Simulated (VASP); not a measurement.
# Rh (Fm-3m) in VASP: further runs, part 2 of 2

VASP 6.6.1.

### Step 3. Single point, PBE (atoms taken out)

INCAR reads:

```
SYSTEM = Rh
PREC = Accurate
ENCUT = 500
EDIFF = 1E-6
ISMEAR = 0
SIGMA = 0.1
LREAL = .FALSE.
LASPH = .TRUE.
NELM = 120
ALGO = Normal
ISIF = 2
LWAVE = .FALSE.
LCHARG = .FALSE.
GGA = PE
NBANDS = 14
GGA_COMPAT = .FALSE.
```

KPOINTS reads:

```
regular mesh
0
G
  8 8 8
  0 0 0
```

POSCAR reads:

```
Rh
1.0
    0.0000000000      2.0198104272      2.0198104272
    2.0198104272      0.0000000000      2.0198104272
    2.0198104272      2.0198104272      0.0000000000
Rh
1
Direct
    0.0000000000      0.0000000000      0.0000000000
```

Potentials or basis: VASP PAW PBE potentials, release 64 (Rh_pv).

Launch:

```sh
> cat potpaw_PBE.64/Rh_pv/POTCAR > POTCAR
> mpirun -np 1 vasp_std > vasp.out
```

OUTCAR:

```text
SYSTEM = Rh
   PREC = Accurate
   ENCUT = 500
   EDIFF = 1E-6
   ISMEAR = 0
   LREAL = .FALSE.
   LASPH = .TRUE.
   NELM = 120
   ISIF = 2
   GGA = PE

 ion  position               nearest neighbor table
   1  0.000  0.000  0.000-

  LATTYP: Found a face centered cubic cell.
 ALAT       =     4.0396208544

  Lattice vectors:

 A1 = (   0.0000000000,   2.0198104272,   2.0198104272)
 A2 = (   2.0198104272,   0.0000000000,   2.0198104272)
 A3 = (   2.0198104272,   2.0198104272,   0.0000000000)

Analysis of symmetry for initial positions (statically):
=====================================================================
 Subroutine PRICEL returns:
 Original cell was already a primitive cell.

 Routine SETGRP: Setting up the symmetry group for a
 face centered cubic supercell.

 Subroutine GETGRP returns: Found 48 space group operations
 (whereof 48 operations were pure point group operations)
 out of a pool of 48 trial point group operations.

The static configuration has the point symmetry O_h .

Analysis of symmetry for dynamics (positions and initial velocities):
=====================================================================
 Subroutine PRICEL returns:
 Original cell was already a primitive cell.

 Routine SETGRP: Setting up the symmetry group for a
 face centered cubic supercell.

 Subroutine GETGRP returns: Found 48 space group operations
 (whereof 48 operations were pure point group operations)
 out of a pool of 48 trial point group operations.

The dynamic configuration has the point symmetry O_h .

 Subroutine INISYM returns: Found 48 space group operations
 (whereof 48 operations are pure point group operations),
 and found     1 'primitive' translations

----------------------------------------------------------------------------------------

                                     Primitive cell

  volume of cell :      16.4802

[... 112 lines left out ...]
   LHFCALC =     F    Hartree Fock is set to
   AEXX    =    0.0000 exact exchange contribution
   IVDW    =     0    specifies the selected vdW correction
   LEPSILON=     F    determine dielectric tensor
   LRPA    =     F    only Hartree local field effects (RPA)
 non-spin polarized calculation
 Gauss-broadening in eV      SIGMA  =   0.10
  energy-cutoff  :      500.00
  volume of cell :       16.48
 maximum number of plane-waves:       444
 NGX is ok and might be reduce to    24
   NGX = 11   NGY = 11   NGZ = 11

 number of electron      14.9999999 magnetization

 Free energy of the ion-electron system (eV)
  ---------------------------------------------------
  ext. energy  EPLUGINS =         0.00000000
  ---------------------------------------------------
  free energy    TOTEN  =        -7.00188515 eV

  energy without entropy =       -6.98794340  energy(sigma->0) =       -6.99491428

 E-fermi :   8.8939     XC(G=0): -12.8898

 val. band max:        8.8729357010   @ k =  -0.3750   0.2500   0.0000
 cond. band min:       8.9362425741   @ k =   0.3750   0.0000   0.0000
 fundamental gap:      0.0633068731
 Fermi energy:         8.8938544616

 k-point     1 :       0.0000    0.0000    0.0000
  band No.  band energies     occupation
      1     -37.1744      2.00000
      2     -37.1744      2.00000
      3     -37.1744      2.00000
      4       2.1956      2.00000
      5       6.5667      2.00000
      6       6.5667      2.00000
      7       6.5667      2.00000
      8       8.1341      2.00000
      9       8.1341      2.00000
     10      24.8296      0.00000
     11      29.3050      0.00000
     12      29.3050      0.00000
     13      29.3050      0.00000
     14      29.9912      0.00000
[... 377 lines left out ...]
      1     -37.5071      2.00000
      2     -37.3299      2.00000
      3     -37.2621      2.00000
      4       5.0349      2.00000
      5       5.7976      2.00000
      6       6.8812      2.00000
      7       7.4005      2.00000
      8       9.1569      0.00020
      9      13.5860      0.00000
     10      15.8637      0.00000
     11      23.6105      0.00000
     12      23.7764      0.00000
     13      28.5736      0.00000
     14      29.9925      0.00000

 [... further k-points ...]

------------------------ aborting loop because EDIFF is reached ----------------------------------------

  FORCE on cell =-STRESS in cart. coord.  units (eV):
  Direction    XX          YY          ZZ          XY          YZ          ZX
  --------------------------------------------------------------------------------------
  -------------------------------------------------------------------------------------
  Total       -2.7103103     -2.7103103     -2.7103103      0.0000000      0.0000000     -0.0000000
  in kB     -263.4922041   -263.4922041   -263.4922041      0.0000000      0.0000000     -0.0000000
  external PRESSURE =    -263.4922041 kB  Pullay stress =       0.0000000 kB

 VOLUME and BASIS-vectors are now :
 -----------------------------------------------------------------------------
  energy-cutoff  :      500.00
  volume of cell :       16.48
      direct lattice vectors                 reciprocal lattice vectors
     0.000000000  2.019810427  2.019810427    -0.247547984  0.247547984  0.247547984
     2.019810427  0.000000000  2.019810427     0.247547984 -0.247547984  0.247547984
     2.019810427  2.019810427  0.000000000     0.247547984  0.247547984 -0.247547984

 POSITION                                       TOTAL-FORCE (eV/Angst)
 -----------------------------------------------------------------------------------
      0.00000      0.00000      0.00000        -0.000000      0.000000      0.000000
 -----------------------------------------------------------------------------------
    total drift:                               -0.000000      0.000000     -0.000000

  FREE ENERGIE OF THE ION-ELECTRON SYSTEM (eV)
  ---------------------------------------------------
  free  energy   TOTEN  =        -7.0018851469 eV

  energy  without entropy=       -6.9879434043  energy(sigma->0) =       -6.99491428
```

OSZICAR:

```text
N       E                     dE             d eps       ncg     rms          rms(c)
DAV:   1     0.118293950299E+03    0.11829E+03   -0.84577E+03   812   0.106E+03
DAV:   2    -0.583447674546E+01   -0.12413E+03   -0.11883E+03   908   0.323E+02
DAV:   3    -0.747324367430E+01   -0.16388E+01   -0.16363E+01   980   0.412E+01
DAV:   4    -0.748093043517E+01   -0.76868E-02   -0.76849E-02   986   0.293E+00
DAV:   5    -0.748101886076E+01   -0.88426E-04   -0.88425E-04   986   0.284E-01    0.669E+00
DAV:   6    -0.700677274496E+01    0.47425E+00   -0.11556E+00   938   0.132E+01    0.207E+00
DAV:   7    -0.700399040659E+01    0.27823E-02   -0.25477E-02   980   0.111E+00    0.116E+00
DAV:   8    -0.700188116800E+01    0.21092E-02   -0.21662E-03   974   0.616E-01    0.252E-02
DAV:   9    -0.700188259495E+01   -0.14269E-05   -0.65405E-05   974   0.108E-01    0.135E-02
DAV:  10    -0.700188633268E+01   -0.37377E-05   -0.45260E-06   914   0.253E-02    0.562E-03
DAV:  11    -0.700188503634E+01    0.12963E-05   -0.11249E-07   586   0.455E-03    0.439E-04
DAV:  12    -0.700188514687E+01   -0.11053E-06   -0.58303E-09   460   0.871E-04
   1 F= -.70018851E+01 E0= -.69949143E+01  d E =-.139417E-01
```

stdout:

```text
POSCAR found type information on POSCAR Rh
 POSCAR found :  1 types and       1 ions
 scaLAPACK will be used
 LDA part: xc-table for (Slater+PW92), standard interpolation
 POSCAR, INCAR and KPOINTS ok, starting setup
 FFT: planning ... GRIDC
 FFT: planning ... GRID_SOFT
 FFT: planning ... GRID
 WAVECAR not read
 entering main loop
```

Run time: 7.5 s. Hardware: 1 thread of AMD EPYC 7R43 (Zen 3), shared host; peak memory 0.1 GiB.

What came out:

| Property | Result |
| --- | --- |
| Free energy | -7.0019 eV |
| Pressure | -26.3 GPa |
| Band gap on the k mesh | zero (an odd number of electrons rules out a gap without spin polarisation) |

Caveat: the cell differs from its parent crystal (atoms taken out); the cell stands under tension.

### Step 4. Relaxation of cell and atoms, PBE (atoms taken out)

INCAR reads:

```
  ALGO = Normal
  EDIFF = 1E-7
  EDIFFG = -0.0325
  ENCUT = 500
  GGA = PE
  GGA_COMPAT = F
  IBRION = 2
  ISIF = 3
  ISMEAR = 0
  LASPH = T
  LCHARG = F
  LREAL = F
  LWAVE = F
  NELM = 120
  NELMIN = 4
  NSW = 90
  PREC = Accurate
  SIGMA = 0.1
```

KPOINTS reads:

```
k-points
0
Gamma
  8 8 8
```

POSCAR is that of step 3.

Launch:

```sh
> cat potpaw_PBE.64/Rh_pv/POTCAR > POTCAR
> mpirun -np 1 vasp_std > vasp.out
```

Run time: 26 s. Hardware: 1 thread of AMD EPYC 7R43 (Zen 3), shared host; peak memory 0.12 GiB.

It converged, with:

| Quantity | Value |
| --- | --- |
| Free energy | -7.2343 eV |
| Relaxed volume | 14.09 Å³/atom |
| Relaxed cell | a = 2.711 Å, b = 2.711 Å, c = 2.711 Å, α = 60.00°, β = 60.00°, γ = 60.00° |
| Space group after relaxing (to 0.1 Å) | Fm-3m (No. 225) |
| Pressure after relaxing | 0.0 GPa |
| Band gap on the k mesh | zero (an odd number of electrons rules out a gap without spin polarisation) |

Final structure:
```yaml
crystal:
  lattice:
    - [0.00000, 1.91682, 1.91682]
    - [1.91682, 0.00000, 1.91682]
    - [1.91682, 1.91682, 0.00000]
  atoms:
    - { symbol: Rh, position: [0.00000, 0.00000, 0.00000] }
```

Levels at points of the mesh, in eV from the Fermi level:
| k point | band 3 | band 4 | band 5 | band 6 | band 7 | band 8 | band 9 | band 10 | band 11 |
| --- | --- | --- | --- | --- | --- | --- | --- | --- | --- |
| (0.00, 0.00, 0.00) | -46.34 | -7.81 | -2.98 | -2.98 | -2.98 | -0.96 | -0.96 | 15.97 | 21.30 |
| (0.50, 0.00, 0.00) | -46.43 | -5.94 | -3.05 | -3.05 | 0.54 | 0.54 | 0.73 | 8.38 | 15.47 |
| (0.50, 0.50, 0.00) | -46.59 | -6.11 | -5.75 | 0.51 | 0.93 | 0.93 | 3.20 | 11.95 | 13.15 |

Caveat: the cell differs from its parent crystal (atoms taken out).

### Step 5. Overview

| task | cell | gap on the mesh (eV) | pressure (GPa) |
| --- | --- | --- | --- |
| single point | a = 2.711 Å, angles 60.0°, 1 atom | none | 0.1 |
| single point | a = 2.856 Å, angles 60.0°, 1 atom | none | -26.3 |
| relaxation of cell and atoms | relaxed from a = 2.856 Å, angles 60.0°, 1 atom | none | 0.0 |

Alike in all rows: level PBE; potentials or basis VASP PAW PBE potentials, release 64 (Rh_pv); no spin polarisation; k mesh 8 × 8 × 8; cutoff (eV) 500; smearing gaussian 0.1 eV.

Caveats: the cell stands under tension (at least some runs).

Absolute energies hang on the potentials; compare differences alone.

The gap in the log of VASP goes by the Fermi energy; the results here count the filled bands.